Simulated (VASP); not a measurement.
Wanted: the native input for a VASP 6.6.1 run.

```yaml
Task: single point
Functional: r2SCAN
Potentials_or_basis: VASP PAW PBE potentials, release 64 (Cu, I)
Cutoff: 520 eV
k_mesh: 8 × 8 × 8
Occupations: fermi-dirac, width 0.02 eV
Spin: no spin polarisation
Dipole_correction: no
Further_INCAR_settings: ALGO = Normal; EDIFF = 1e-06; NBANDS = 16
```

The system is CuI.

```xyz
2
Lattice="0.0000 3.0697 3.0697 3.0697 0.0000 3.0697 3.0697 3.0697 0.0000" Properties=species:S:1:pos:R:3 pbc="T T T"
Cu    1.5349    1.5349    1.5349
I     0.0000    0.0000    0.0000
```

The input as run:

POSCAR

```
CuI
1.0
    0.0000000000      3.0697453100      3.0697453100
    3.0697453100      0.0000000000      3.0697453100
    3.0697453100      3.0697453100      0.0000000000
Cu I
1 1
Direct
    0.2500000000      0.2500000000      0.2500000000
    0.0000000000      0.0000000000      0.0000000000
```

INCAR.step1

```
PREC = Accurate
ENCUT = 520
ISMEAR = -1
SIGMA = 0.02
LREAL = F
LASPH = T
NELM = 60
NBANDS = 16
GGA = PE
ALGO = Normal
EDIFF = 1E-4
LWAVE = T
LCHARG = F
```

INCAR.step2

```
PREC = Accurate
ENCUT = 520
EDIFF = 1E-6
ISMEAR = -1
SIGMA = 0.02
LREAL = F
LASPH = T
NELM = 60
ALGO = Normal
ISIF = 2
LWAVE = F
LCHARG = F
METAGGA = R2SCAN
LMIXTAU = T
NBANDS = 16
ISTART = 1
```

KPOINTS

```
regular mesh
0
Gamma
  8 8 8
```

Potentials or basis: VASP PAW PBE potentials, release 64 (Cu, I).

Run with:

```bash
$ cat potpaw_PBE.64/Cu/POTCAR potpaw_PBE.64/I/POTCAR > POTCAR
$ cp INCAR.step1 INCAR
$ mpirun -np 1 vasp_std > vasp.out
$ cp INCAR.step2 INCAR
$ mpirun -np 1 vasp_std > vasp.out
```

Results of the run:

```json
{
 "Pressure": "-2.2 GPa",
 "Band gap on the k mesh": "1.51 eV"
}
```

Caveat: the PAW data sets were made with another functional, which shifts forces and pressure a little; spin-orbit coupling is left out, which moves the levels of the heavy elements.

Run time: 30 s on 1 thread of Intel Xeon 8481C, with other jobs on the host, peak memory 0.2 GiB.
